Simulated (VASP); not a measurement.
# PtSe2 (C2/m) in VASP: a series of runs, part 2 of 4

VASP 6.6.1. Earlier steps stand in the parts before.

## Step 3: Single point, PBEsol+D3(BJ) (normal strain along x -0.0750, normal strain along y +0.0750)

The input, INCAR:

```
PREC = Accurate
ENCUT = 520
EDIFF = 1E-7
ISMEAR = 0
SIGMA = 0.15
LREAL = False
LASPH = True
NELM = 60
ALGO = Normal
ISIF = 2
LWAVE = False
LCHARG = False
GGA = PS
IVDW = 12
NBANDS = 18
```

The input, KPOINTS:

```
Automatic mesh
0
Gamma
  12 12 8
```

The input, POSCAR:

```
PtSe2
1.0
    3.4584497593      0.0000000000      0.0000000000
   -1.7292248796      3.4807981086      0.0000000000
    0.0000000000      0.0000000000      4.6296715343
Pt Se
1 2
Direct
    0.0000000000      0.0000000000      0.0000000000
    0.3333333333      0.6666666667      0.2721511594
    0.6666666667      0.3333333333      0.7278488406
```

Potentials or basis: VASP PAW PBE potentials, release 64 (Pt, Se).

Command:

```console
cat potpaw_PBE.64/Pt/POTCAR potpaw_PBE.64/Se/POTCAR > POTCAR
mpirun -np 1 vasp_std > vasp.out
```

OUTCAR:

```text
PREC = Accurate
   ENCUT = 520
   EDIFF = 1E-7
   ISMEAR = 0
   LREAL = False
   LASPH = True
   NELM = 60
   ISIF = 2
   GGA = PS
   IVDW = 12
 IVDW          = 12

 ion  position               nearest neighbor table
   1  0.000  0.000  0.000-   2 2.43   3 2.43   3 2.43   2 2.43   3 2.64   2 2.64
   2  0.333  0.667  0.272-   1 2.43   1 2.43   1 2.64
   3  0.667  0.333  0.728-   1 2.43   1 2.43   1 2.64

  LATTYP: Found a base centered orthorhombic cell.
 ALAT       =     3.4584497593
 B/A-ratio  =     2.0129239115
 C/A-ratio  =     1.3386551364

  Lattice vectors:

 A1 = (   1.7292248796,  -3.4807981086,   0.0000000000)
 A2 = (   1.7292248797,   3.4807981086,   0.0000000000)
 A3 = (   0.0000000000,   0.0000000000,   4.6296715343)

Analysis of symmetry for initial positions (statically):
=====================================================================
 Subroutine PRICEL returns:
 Original cell was already a primitive cell.

 Routine SETGRP: Setting up the symmetry group for a
 base centered orthorhombic supercell.

 Subroutine GETGRP returns: Found  4 space group operations
 (whereof  4 operations were pure point group operations)
 out of a pool of  8 trial point group operations.

The static configuration has the point symmetry C_2h.

Analysis of symmetry for dynamics (positions and initial velocities):
=====================================================================
 Subroutine PRICEL returns:
 Original cell was already a primitive cell.

 Routine SETGRP: Setting up the symmetry group for a
 base centered orthorhombic supercell.

 Subroutine GETGRP returns: Found  4 space group operations
 (whereof  4 operations were pure point group operations)
 out of a pool of  8 trial point group operations.

The dynamic configuration has the point symmetry C_2h.

 Subroutine INISYM returns: Found  4 space group operations
 (whereof  4 operations are pure point group operations),
 and found     1 'primitive' translations

----------------------------------------------------------------------------------------

                                     Primitive cell

  volume of cell :      55.7328

  direct lattice vectors                    reciprocal lattice vectors
     3.458449759  0.000000000  0.000000000     0.289146892  0.143645217  0.000000000
    -1.729224880  3.480798109  0.000000000     0.000000000  0.287290434  0.000000000
     0.000000000  0.000000000  4.629671534     0.000000000  0.000000000  0.215998045

  length of vectors
     3.458449759  3.886666201  4.629671534     0.322862004  0.287290434  0.215998045

  position of ions in fractional coordinates (direct lattice)
     0.000000000  0.000000000  0.000000000
     0.333333333  0.666666667  0.272151159
     0.666666667  0.333333333  0.727848841

  ion indices of the primitive-cell ions
   primitive index   ion index
                 1           1
                 2           2
                 3           3

----------------------------------------------------------------------------------------

 KPOINTS: Automatic mesh

Automatic generation of k-mesh.
 Grid dimensions read from file:
 generate k-points for:   12   12    8

 Generating k-lattice:

  Cartesian coordinates                     Fractional coordinates (reciprocal lattice)
     0.024095574  0.011970435  0.000000000     0.083333333  0.000000000  0.000000000
     0.000000000  0.023940870  0.000000000     0.000000000  0.083333333  0.000000000
     0.000000000  0.000000000  0.026999756     0.000000000  0.000000000  0.125000000

  Length of vectors
     0.026905167  0.023940870  0.026999756

  Shift w.r.t. Gamma in fractional coordinates (k-lattice)
     0.000000000  0.000000000  0.000000000

 Subroutine IBZKPT returns following result:
 ===========================================

 Found    320 irreducible k-points:

 Following reciprocal coordinates:
            Coordinates               Weight
  0.000000  0.000000  0.000000      1.000000
  0.083333  0.000000  0.000000      4.000000
  0.166667  0.000000  0.000000      4.000000
  0.250000 -0.000000  0.000000      4.000000
  0.333333  0.000000  0.000000      4.000000
  0.416667 -0.000000  0.000000      4.000000
[... 16 lines left out ...]
  0.333333  0.166667  0.000000      4.000000
  0.416667  0.166667  0.000000      4.000000
 [... further k-points ...]
   k-points           NKPTS =    320   k-points in BZ     NKDIM =    320   number of bands    NBANDS=     18
   number of dos      NEDOS =    301   number of ions     NIONS =      3
   total plane-waves  NPLWV =  30240
   dimension x,y,z NGX =    28 NGY =   30 NGZ =   36
   dimension x,y,z NGXF=    56 NGYF=   60 NGZF=   72
   ions per type =               1   2
   NGX,Y,Z   is equivalent  to a cutoff of  13.46, 12.83, 12.93 a.u.
   NGXF,Y,Z  is equivalent  to a cutoff of  26.92, 25.66, 25.85 a.u.
 SYSTEM =  unknown system
   PREC   = accura    normal or accurate (medium, high low for compatibility)
   ISTART =      0    job   : 0-new  1-cont  2-samecut
   ICHARG =      2    charge: 1-file 2-atom 10-const
   ISPIN  =      1    spin polarized calculation?
   LNONCOLLINEAR =      F non collinear calculations
   LSORBIT =      F    spin-orbit coupling
   LASPH  =      T    aspherical Exc in radial PAW
   ENCUT  =  520.0 eV  38.22 Ry    6.18 a.u.   6.43  7.23  8.61*2*pi/ulx,y,z
   NELM   =     60;   NELMIN=  2; NELMDL= -5     # of ELM steps
   EDIFF  = 0.1E-06   stopping-criterion for ELM
   LREAL  =      F    real-space projection
   EDIFFG = 0.1E-05   stopping-criterion for IOM
   NSW    =      0    number of steps for IOM
   IBRION =     -1    ionic relax: 0-MD 1-quasi-New 2-CG
   NFREE  =      0    steps in history (QN), initial steepest desc. (CG)
   ISIF   =      2    stress and relaxation
   ISYM   =      2    0-nonsym 1-usesym 2-fastsym
   POTIM  = 0.5000    time-step for ionic-motion
   TEBEG  =    0.0;   TEEND  =   0.0 temperature during run
   PSTRESS=    0.0 pullay stress
   NELECT =      22.0000    total number of electrons
   NUPDOWN=      -1.0000    fix difference up-down
   EMIN   =  10.00;   EMAX   =-10.00  energy-range for DOS
   EFERMI =   0.00;   METHOD = LEGACY
   ISMEAR =     0;   SIGMA  =   0.15  broadening in eV -4-tet -1-fermi 0-gaus
   EFERMI_NEDOS =   21; number of points for ismear=-14 and -15
   IALGO  =     38    algorithm
   IMIX   =      4    mixing-type and parameters
     AMIX     =   0.40;   BMIX     =  1.00
     AMIX_MAG =   1.60;   BMIX_MAG =  1.00
  volume/ion in A,a.u.               =      18.58       125.37
  Fermi-wavevector in a.u.,A,eV,Ry     =   1.200915  2.269400 19.622276  1.442197
  Thomas-Fermi vector in A             =   2.336738
   LORBIT       =      0    0 simple, 1 ext, 2 COOP (PROOUT), +10 PAW based schemes
   GGA     = PS    functional components
   LHFCALC =     F    Hartree Fock is set to
   AEXX    =    0.0000 exact exchange contribution
   IVDW    =    12    specifies the selected vdW correction
   LEPSILON=     F    determine dielectric tensor
   LRPA    =     F    only Hartree local field effects (RPA)
 non-spin polarized calculation
 Gauss-broadening in eV      SIGMA  =   0.15
  energy-cutoff  :      520.00
  volume of cell :       55.73
 maximum number of plane-waves:      1535
 NGX is ok and might be reduce to    28

 number of electron      21.9999997 magnetization

 Free energy of the ion-electron system (eV)
  ---------------------------------------------------
  ext. energy  EPLUGINS =         0.00000000
  ---------------------------------------------------
  free energy    TOTEN  =       -15.54156474 eV

  energy without entropy =      -15.53133538  energy(sigma->0) =      -15.53645006

 E-fermi :   7.3131     XC(G=0): -11.3284

 val. band max:        7.2974193828   @ k =   0.1667   0.4167   0.0000
 cond. band min:       7.3159639597   @ k =   0.3333   0.2500   0.1250
 fundamental gap:      0.0185445768
 Fermi energy:         7.3131169077

 k-point     1 :       0.0000    0.0000    0.0000
  band No.  band energies     occupation
      1      -8.8258      2.00000
      2      -5.1774      2.00000
      3      -0.1957      2.00000
      4       0.7304      2.00000
      5       1.0055      2.00000
      6       3.1644      2.00000
[... 481 lines left out ...]
      5       1.9955      2.00000
      6       2.2749      2.00000
[... 10 lines left out ...]
     17      16.2585      0.00000
     18      17.5005      0.00000

 [... further k-points ...]

------------------------ aborting loop because EDIFF is reached ----------------------------------------

 Edisp (eV)   -1.40197

 E8    (eV) :    -0.9125

  FORCE on cell =-STRESS in cart. coord.  units (eV):
  Direction    XX          YY          ZZ          XY          YZ          ZX
  --------------------------------------------------------------------------------------
  -------------------------------------------------------------------------------------
  Total       5.09866    -2.90678     0.96945    -0.00000    -2.42319    -0.00000
  in kB     146.57365   -83.56274    27.86919    -0.00000   -69.66054    -0.00000
  external pressure =       30.29 kB  Pullay stress =        0.00 kB

 VOLUME and BASIS-vectors are now :
 -----------------------------------------------------------------------------
  energy-cutoff  :      520.00
  volume of cell :       55.73
      direct lattice vectors                 reciprocal lattice vectors
     3.458449759  0.000000000  0.000000000     0.289146892  0.143645217  0.000000000
    -1.729224880  3.480798109  0.000000000     0.000000000  0.287290434  0.000000000
     0.000000000  0.000000000  4.629671534     0.000000000  0.000000000  0.215998045

 POSITION                                       TOTAL-FORCE (eV/Angst)
 -----------------------------------------------------------------------------------
      0.00000      0.00000      0.00000         0.000000      0.000000      0.000000
     -0.00000      2.32053      1.25997        -0.000000     -0.538717      0.259037
      1.72922      1.16027      3.36970         0.000000      0.538717     -0.259037
 -----------------------------------------------------------------------------------
    total drift:                               -0.000000     -0.000000     -0.000000

  FREE ENERGIE OF THE ION-ELECTRON SYSTEM (eV)
  ---------------------------------------------------
  free  energy   TOTEN  =       -16.9435395910 eV

  energy  without entropy=      -16.9333102329  energy(sigma->0) =      -16.93842491
```

Wall time 1.7 min (1 thread of Intel Xeon 6975P-C (Granite Rapids), shared host); peak memory 0.44 GiB.

What came out:

| Quantity | Value |
| --- | --- |
| Free energy | -16.9435 eV |
| Pressure | 3.0 GPa |
| Largest force | 0.598 eV/Å |
| Band gap on the k mesh | zero (bands 11 and 12 overlap by 0.94 eV) |
| Dispersion energy per atom | -0.467 eV |

Forces in eV/Å, atoms in the order of the input:
```
Pt   0.000  0.000  0.000
Se   0.000 -0.539  0.259
Se   0.000  0.539 -0.259
```

Stress tensor (GPa, compression positive):
```
14.66  0.00  0.00
 0.00 -8.36 -6.97
 0.00 -6.97  2.79
```

Caveat: the cell differs from its parent crystal (normal strain along x -0.0750, normal strain along y +0.0750); the stress differs along the axes, from -8 to 15 GPa; the PAW data sets were made with another functional, which shifts forces and pressure a little; spin-orbit coupling is left out, which moves the levels of the heavy elements.

(Part 2 of 4 ends here.)

The gap in the log of VASP goes by the Fermi energy; the results here count the filled bands.